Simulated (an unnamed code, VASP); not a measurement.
Given: the input of a run of VASP 6.6.1 on TePb.

POSCAR

```
TePb
1.0
    0.0000000000      3.1873324849      3.1873324849
    3.1873324849      0.0000000000      3.1873324849
    3.1873324849      3.1873324849      0.0000000000
Pb Te
1 1
Direct
    0.0000000000      0.0000000000      0.0000000000
    0.5000000000      0.5000000000      0.5000000000
```

INCAR.step1

```
PREC = Accurate ; ENCUT = 520
EDIFF = 1E-5 ; ISMEAR = -1
SIGMA = 0.05 ; LREAL = F
LASPH = T ; NELM = 80
ALGO = Normal ; ISIF = 2
LWAVE = T ; NBANDS = 17
GGA = PE
```

Contents of INCAR.step2:

```
PREC = Accurate ; ENCUT = 520
EDIFF = 1E-7 ; ISMEAR = -1
SIGMA = 0.05 ; LREAL = F
LASPH = T ; NELM = 80
ALGO = Normal ; ISIF = 2
LWAVE = F ; LCHARG = T
GGA = PE ; LHFCALC = T
AEXX = 0.25 ; HFSCREEN = 0.3
PRECFOCK = Normal ; LELF = T
LVHAR = T ; NBANDS = 17
ISTART = 1
```

The input KPOINTS:

```
Automatic mesh
0
Gamma
  4 4 4
```

Potentials or basis: VASP PAW PBE potentials, release 64 (Pb_d, Te).

Run with:

```console
$ cat potpaw_PBE.64/Pb_d/POTCAR potpaw_PBE.64/Te/POTCAR > POTCAR
$ cp INCAR.step1 INCAR
$ mpirun -np 1 vasp_std > vasp.out
$ cp INCAR.step2 INCAR
$ mpirun -np 1 vasp_std > vasp.out
```

Problem. Translate it to the unnamed code. Potentials there: unnamed-code PAW.

Solution. As run (the cutoff follows the program's own potentials):

Contents of input.yaml:

```yaml
crystal:
  lattice:
    - [0.0, 3.1873324849, 3.1873324849]
    - [3.1873324849, 0.0, 3.1873324849]
    - [3.1873324849, 3.1873324849, 0.0]
  atoms:
    - { symbol: Pb, position: [0.0, 0.0, 0.0] }
    - { symbol: Te, position: [0.5, 0.5, 0.5] }
hamiltonian:
  xc: { exchange: pbe, correlation: pbe, exx: { coeff: 0.25, omega: 0.3 } }
  pseudopotentials: { kind: paw }
kpoints:
  mp_grid: { grid: [4, 4, 4] }
scf:
  occupations: { method: fermi_dirac, width: 0.05 }
output:
  forces: true
  stress: true
  eigenvalues: true
```

Potentials or basis: unnamed-code PAW.

Launch:

```sh
$ dft run input.yaml --threads 2 --pin off --max-ram 5632MiB --backend cpu --events-out ev --progress --plain --runs-dir out
```

Both were run:

|  | VASP | unnamed code | unnamed code less VASP |
| --- | --- | --- | --- |
| gap on the k mesh at the Fermi level (eV) | 0.85 | 0.89 | +0.042 |
| least direct gap on the mesh (eV) | 0.85 | 0.89 | +0.042 |
| pressure (GPa) | 3.2 | 3.4 | +0.20 |

VASP's potentials were made for PBE, not for PBE-based screened hybrid. VASP's potentials hold 20 valence electrons a cell and the unnamed code's 30, so a difference there can come from the potentials and not from the codes.

The k mesh is coarse, so the values compare programs but aren't converged. Neither program's run includes spin-orbit coupling.

Run times:

|  | VASP | unnamed code |
| --- | --- | --- |
| wall time | not given | 13 s |
| run on | 1 core | 2 threads |
| processor | Intel Xeon 8259CL | Arm Neoverse V1 |
| launch command | `mpirun -np 1 vasp_std > vasp.out` | `dft run input.yaml --threads 2 --pin off --max-ram 5632MiB --backend cpu --events-out ev --progress --plain --runs-dir out` |

Each time is that of a single run on a host shared with other jobs, which can slow it. A run may also have computed things that aren't shown. The unnamed code was a development build.
